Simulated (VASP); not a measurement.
# Na2C3 (P321) in VASP: relaxation of cell and atoms with PBE

Aim: the relaxation of cell and atoms of Na2C3 with PBE.

Everything below comes from runs of VASP 6.6.1. Logs are shortened: lines on timing, memory, paths and dates and some standing lists are left out, and cuts for length are marked.

### 1 The cell of the first run

The structure is trigonal, space group P321 (No. 150). The conventional cell has a = 5.423 Å, b = 5.423 Å, c = 4.281 Å, α = 90.00°, β = 90.00°, γ = 120.00°. Na (site symmetry 3) has 6 C at 2.48 to 3.26 Å and 3 Na at 3.21 Å within 3.3 Å. Within 1.9 Å of C (site symmetry 2) lie 2 C at 1.42 Å.

The cell was generated, and may not be a known phase.

### 2 Relaxation of cell and atoms, PBE

INCAR reads:

```
SYSTEM = Na2C3
  PREC = Accurate
  ENCUT = 1130
  EDIFF = 1E-7
  ISMEAR = 0
  SIGMA = 0.02
  LREAL = .FALSE.
  LASPH = .TRUE.
  NELM = 120
  ALGO = Normal
  ISIF = 3
  LWAVE = .FALSE.
  LCHARG = .FALSE.
  GGA = PE
  IBRION = 2
  NSW = 100
  EDIFFG = -0.01
  GGA_COMPAT = .FALSE.
  NELMIN = 4
```

KPOINTS reads:

```
regular mesh
0
G
  6 6 6
  0 0 0
```

POSCAR reads:

```
Na2C3
1.0
    5.4229650045      0.0000000000      0.0000000000
   -2.7114825022      4.6964254577      0.0000000000
    0.0000000000      0.0000000000      4.2809875547
Na C
2 3
Direct
    0.3333333333      0.6666666667      0.4163168402
    0.6666666667      0.3333333333      0.5836831598
    0.1515281068      0.0000000000      0.5000000000
    0.0000000000      0.1515281068      0.5000000000
    0.8484718932      0.8484718932      0.5000000000
```

Potentials or basis: VASP PAW PBE potentials, release 64 (Na_sv, C).

On the command line:

```bash
> cat potpaw_PBE.64/Na_sv/POTCAR potpaw_PBE.64/C/POTCAR > POTCAR
> mpirun -np 1 vasp_std > vasp.out
```

OUTCAR:

```text
SYSTEM = Na2C3
   PREC = Accurate
   ENCUT = 1130
   EDIFF = 1E-7
   ISMEAR = 0
   LREAL = .FALSE.
   LASPH = .TRUE.
   NELM = 120
   ISIF = 3
   GGA = PE
   IBRION = 2
   NSW = 100
   EDIFFG = -0.01
   NELMIN = 4

 ion  position               nearest neighbor table
   1  0.333  0.667  0.416-
   2  0.667  0.333  0.584-
   3  0.152  0.000  0.500-   4 1.42   5 1.42
   4  0.000  0.152  0.500-   5 1.42   3 1.42
   5  0.848  0.848  0.500-   4 1.42   3 1.42

  LATTYP: Found a hexagonal cell.
 ALAT       =     5.4229650045
 C/A-ratio  =     0.7894182520

  Lattice vectors:

 A1 = (   5.4229650045,   0.0000000000,   0.0000000000)
 A2 = (  -2.7114825022,   4.6964254577,   0.0000000000)
 A3 = (   0.0000000000,   0.0000000000,   4.2809875547)

Analysis of symmetry for initial positions (statically):
=====================================================================
 Subroutine PRICEL returns:
 Original cell was already a primitive cell.

 Routine SETGRP: Setting up the symmetry group for a
 hexagonal supercell.

 Subroutine GETGRP returns: Found  6 space group operations
 (whereof  6 operations were pure point group operations)
 out of a pool of 24 trial point group operations.

The static configuration has the point symmetry D_3 .

Analysis of symmetry for dynamics (positions and initial velocities):
=====================================================================
 Subroutine PRICEL returns:
 Original cell was already a primitive cell.

 Routine SETGRP: Setting up the symmetry group for a
 hexagonal supercell.

 Subroutine GETGRP returns: Found  6 space group operations
 (whereof  6 operations were pure point group operations)
 out of a pool of 24 trial point group operations.

The dynamic configuration has the point symmetry D_3 .

 Subroutine INISYM returns: Found  6 space group operations
 (whereof  6 operations are pure point group operations),
 and found     1 'primitive' translations

----------------------------------------------------------------------------------------

                                     Primitive cell

  volume of cell :     109.0305

  direct lattice vectors                    reciprocal lattice vectors
     5.422965004  0.000000000  0.000000000     0.184400969  0.106463949  0.000000000
    -2.711482502  4.696425458  0.000000000     0.000000000  0.212927898  0.000000000
     0.000000000  0.000000000  4.280987555     0.000000000  0.000000000  0.233590962

  length of vectors
     5.422965004  5.422965004  4.280987555     0.212927898  0.212927898  0.233590962

  position of ions in fractional coordinates (direct lattice)
     0.333333333  0.666666667  0.416316840
     0.666666667  0.333333333  0.583683160
     0.151528107  0.000000000  0.500000000
     0.000000000  0.151528107  0.500000000
     0.848471893  0.848471893  0.500000000

  ion indices of the primitive-cell ions
   primitive index   ion index
                 1           1
                 2           2
                 3           3
                 4           4
                 5           5

----------------------------------------------------------------------------------------

 KPOINTS: regular mesh

Automatic generation of k-mesh.
 Grid dimensions read from file:
 generate k-points for:    6    6    6

 Generating k-lattice:

  Cartesian coordinates                     Fractional coordinates (reciprocal lattice)
     0.030733495  0.017743991  0.000000000     0.166666667  0.000000000  0.000000000
     0.000000000  0.035487983  0.000000000     0.000000000  0.166666667  0.000000000
     0.000000000  0.000000000  0.038931827     0.000000000  0.000000000  0.166666667

  Length of vectors
     0.035487983  0.035487983  0.038931827

  Shift w.r.t. Gamma in fractional coordinates (k-lattice)
     0.000000000  0.000000000  0.000000000

 Subroutine IBZKPT returns following result:
 ===========================================

 Found     34 irreducible k-points:

 Following reciprocal coordinates:
            Coordinates               Weight
  0.000000  0.000000  0.000000      1.000000
  0.166667  0.000000  0.000000      6.000000
  0.333333  0.000000  0.000000      6.000000
  0.500000 -0.000000  0.000000      3.000000
  0.166667  0.166667  0.000000      6.000000
  0.333333  0.166667  0.000000     12.000000
[... 16 lines left out ...]
  0.500000 -0.000000  0.333333      6.000000
  0.166667  0.166667  0.333333     12.000000
 [... further k-points ...]
   k-points           NKPTS =     34   k-points in BZ     NKDIM =     34   number of bands    NBANDS=     19
   number of dos      NEDOS =    301   number of ions     NIONS =      5
   total plane-waves  NPLWV = 172800
   dimension x,y,z NGX =    60 NGY =   60 NGZ =   48
   dimension x,y,z NGXF=   120 NGYF=  120 NGZF=   96
   ions per type =               2   3
   NGX,Y,Z   is equivalent  to a cutoff of  18.39, 18.39, 18.64 a.u.
   NGXF,Y,Z  is equivalent  to a cutoff of  36.79, 36.79, 37.28 a.u.
 SYSTEM =  Na2C3
   PREC   = accura    normal or accurate (medium, high low for compatibility)
   ISTART =      0    job   : 0-new  1-cont  2-samecut
   ICHARG =      2    charge: 1-file 2-atom 10-const
   ISPIN  =      1    spin polarized calculation?
   LNONCOLLINEAR =      F non collinear calculations
   LSORBIT =      F    spin-orbit coupling
   LASPH  =      T    aspherical Exc in radial PAW
   ENCUT  = 1130.0 eV  83.05 Ry    9.11 a.u.  14.86 14.86 11.73*2*pi/ulx,y,z
   NELM   =    120;   NELMIN=  4; NELMDL= -5     # of ELM steps
   EDIFF  = 0.1E-06   stopping-criterion for ELM
   LREAL  =      F    real-space projection
   EDIFFG = -.1E-01   stopping-criterion for IOM
   NSW    =    100    number of steps for IOM
   IBRION =      2    ionic relax: 0-MD 1-quasi-New 2-CG
   NFREE  =      1    steps in history (QN), initial steepest desc. (CG)
   ISIF   =      3    stress and relaxation
   ISYM   =      2    0-nonsym 1-usesym 2-fastsym
   POTIM  = 0.5000    time-step for ionic-motion
   TEBEG  =    0.0;   TEEND  =   0.0 temperature during run
   PSTRESS=    0.0 pullay stress
   NELECT =      30.0000    total number of electrons
   NUPDOWN=      -1.0000    fix difference up-down
   EMIN   =  10.00;   EMAX   =-10.00  energy-range for DOS
   EFERMI =   0.00;   METHOD = LEGACY
   ISMEAR =     0;   SIGMA  =   0.02  broadening in eV -4-tet -1-fermi 0-gaus
   EFERMI_NEDOS =   21; number of points for ismear=-14 and -15
   IALGO  =     38    algorithm
   IMIX   =      4    mixing-type and parameters
     AMIX     =   0.40;   BMIX     =  1.00
     AMIX_MAG =   1.60;   BMIX_MAG =  1.00
  volume/ion in A,a.u.               =      21.81       147.15
  Fermi-wavevector in a.u.,A,eV,Ry     =   1.064795  2.012170 15.426117  1.133788
  Thomas-Fermi vector in A             =   2.200325
   LORBIT       =      0    0 simple, 1 ext, 2 COOP (PROOUT), +10 PAW based schemes
   GGA     = PE    functional components
   LHFCALC =     F    Hartree Fock is set to
   AEXX    =    0.0000 exact exchange contribution
   IVDW    =     0    specifies the selected vdW correction
   LEPSILON=     F    determine dielectric tensor
   LRPA    =     F    only Hartree local field effects (RPA)
 conjugate gradient relaxation of ions
 non-spin polarized calculation
 Gauss-broadening in eV      SIGMA  =   0.02
  energy-cutoff  :     1130.00
  volume of cell :      109.03
 maximum number of plane-waves:      9447
   NGX = 29   NGY = 29   NGZ = 23

--------------------------------------- Ionic step        1  -------------------------------------------

 number of electron      30.0000005 magnetization

 Free energy of the ion-electron system (eV)
  ---------------------------------------------------
  ext. energy  EPLUGINS =         0.00000000
  ---------------------------------------------------
  free energy    TOTEN  =       -26.22428987 eV

  energy without entropy =      -26.22428987  energy(sigma->0) =      -26.22428987

------------------------ aborting loop because EDIFF is reached ----------------------------------------

  FORCE on cell =-STRESS in cart. coord.  units (eV):
  Direction    XX          YY          ZZ          XY          YZ          ZX
  --------------------------------------------------------------------------------------
  -------------------------------------------------------------------------------------
  Total        0.0471937      0.0471937      0.1049346      0.0000000      0.0000000      0.0000000
  in kB        0.6934997      0.6934997      1.5419885      0.0000000      0.0000000      0.0000000
  external PRESSURE =       0.9763293 kB  Pullay stress =       0.0000000 kB
[... 98 lines left out ...]
  FREE ENERGIE OF THE ION-ELECTRON SYSTEM (eV)
  ---------------------------------------------------
  free  energy   TOTEN  =       -26.2244398316 eV

  energy  without entropy=      -26.2244398316  energy(sigma->0) =      -26.22443983

[... ionic steps 4 to 14 ...]

--------------------------------------- Ionic step       15  -------------------------------------------

 number of electron      30.0000004 magnetization

------------------------ aborting loop because EDIFF is reached ----------------------------------------

  FORCE on cell =-STRESS in cart. coord.  units (eV):
  Direction    XX          YY          ZZ          XY          YZ          ZX
  --------------------------------------------------------------------------------------
  -------------------------------------------------------------------------------------
  Total       -0.0552859     -0.0552859      0.0124974     -0.0000000      0.0000000     -0.0000000
  in kB       -0.7959611     -0.7959611      0.1799273     -0.0000000      0.0000000     -0.0000000
  external PRESSURE =      -0.4706650 kB  Pullay stress =       0.0000000 kB
[... 63 lines left out ...]
  energy  without entropy=      -26.2258289777  energy(sigma->0) =      -26.22582898

--------------------------------------- Ionic step       17  -------------------------------------------

 number of electron      30.0000004 magnetization

 Free energy of the ion-electron system (eV)
  ---------------------------------------------------
  ext. energy  EPLUGINS =         0.00000000
  ---------------------------------------------------
  free energy    TOTEN  =       -26.22584244 eV

  energy without entropy =      -26.22584244  energy(sigma->0) =      -26.22584244

 E-fermi :  -0.1948     XC(G=0):  -6.5868

 val. band max:       -0.4412942363   @ k =   0.5000  -0.0000   0.5000
 cond. band min:       1.5750999220   @ k =   0.5000  -0.0000   0.5000
 fundamental gap:      2.0163941582
 Fermi energy:        -0.1948482723

 k-point     1 :       0.0000    0.0000    0.0000
  band No.  band energies     occupation
      1     -51.3614      2.00000
      2     -51.3543      2.00000
      3     -23.3573      2.00000
      4     -23.3527      2.00000
      5     -23.2713      2.00000
      6     -23.2713      2.00000
[... 11 lines left out ...]
     18       3.6729      0.00000
     19       5.7198      0.00000
[... 489 lines left out ...]
      3     -23.3600      2.00000
      4     -23.3558      2.00000
      5     -23.2767      2.00000
      6     -23.2642      2.00000
[... 11 lines left out ...]
     18       4.2852      0.00000
     19       5.7265      0.00000

 [... further k-points ...]

------------------------ aborting loop because EDIFF is reached ----------------------------------------

  FORCE on cell =-STRESS in cart. coord.  units (eV):
  Direction    XX          YY          ZZ          XY          YZ          ZX
  --------------------------------------------------------------------------------------
  -------------------------------------------------------------------------------------
  Total       -0.0448154     -0.0448154      0.0158117     -0.0000000      0.0000000     -0.0000000
  in kB       -0.6452378     -0.6452378      0.2276515     -0.0000000      0.0000000     -0.0000000
  external PRESSURE =      -0.3542747 kB  Pullay stress =       0.0000000 kB
[... 20 lines left out ...]
  FREE ENERGIE OF THE ION-ELECTRON SYSTEM (eV)
  ---------------------------------------------------
  free  energy   TOTEN  =       -26.2258424398 eV

  energy  without entropy=      -26.2258424398  energy(sigma->0) =      -26.22584244

 reached required accuracy - stopping structural energy minimisation
```

Run time: 16 min. Hardware: 1 thread of AMD EPYC 9R45 (Zen 5), shared host; peak memory 0.52 GiB.

What came out:

| Property | Result |
| --- | --- |
| Free energy | -26.2258 eV |
| Relaxed volume | 22.26 Å³/atom |
| Relaxed cell | a = 5.419 Å, b = 5.419 Å, c = 4.375 Å, α = 90.00°, β = 90.00°, γ = 120.00° |
| Space group after relaxing (to 0.1 Å) | P321 (No. 150) |
| Energy gained by relaxing | 0.3 meV/atom |
| Ionic steps | 17 |
| Pressure after relaxing | 0.0 GPa |
| Largest force after relaxing | 0.003 eV/Å |
| Band gap on the k mesh | 2.02 eV |

Forces on the atoms (eV/Å):
```
Na   0.000  0.000  0.003
Na   0.000  0.000 -0.003
C    0.003  0.000  0.000
C   -0.001  0.003  0.000
C   -0.001 -0.003  0.000
```

Stress tensor (GPa, compression positive):
```
-0.06  0.00  0.00
 0.00 -0.06  0.00
 0.00  0.00  0.02
```

The path:
```csv
step,energy change (eV),largest force (eV/Å),pressure (GPa),volume (Å³)
1,0.0000,0.0951,0.10,109.03
2,0.0020,0.3724,-0.43,109.24
3,-0.0001,0.0061,-0.01,109.07
4,-0.0003,0.0070,0.02,109.08
5,-0.0005,0.0130,0.11,109.08
6,-0.0007,0.0092,0.10,109.26
7,-0.0011,0.0292,0.11,109.78
8,-0.0014,0.0940,0.09,110.84
9,-0.0014,0.0796,0.06,110.91
10,-0.0015,0.0472,0.01,111.08
11,-0.0015,0.0181,-0.07,111.41
12,-0.0015,0.0032,-0.05,111.30
13,-0.0015,0.0041,-0.05,111.29
14,-0.0015,0.0253,-0.01,111.19
15,-0.0015,0.0062,-0.05,111.28
16,-0.0015,0.0051,-0.04,111.28
17,-0.0016,0.0032,-0.04,111.28
```

Final structure:
```cif
data_structure
_symmetry_space_group_name_H-M 'P 1'
_symmetry_Int_Tables_number 1
_cell_length_a 5.4195
_cell_length_b 5.4195
_cell_length_c 4.3750
_cell_angle_alpha 90.000
_cell_angle_beta 90.000
_cell_angle_gamma 120.000
_cell_volume 111.28
loop_
_atom_site_label
_atom_site_type_symbol
_atom_site_fract_x
_atom_site_fract_y
_atom_site_fract_z
_atom_site_occupancy
Na1 Na 0.33333 0.66667 0.41441 1
Na2 Na 0.66667 0.33333 0.58559 1
C1 C 0.15182 0.00000 0.50000 1
C2 C 0.00000 0.15182 0.50000 1
C3 C 0.84818 0.84818 0.50000 1
```

A k mesh can miss the band edges.
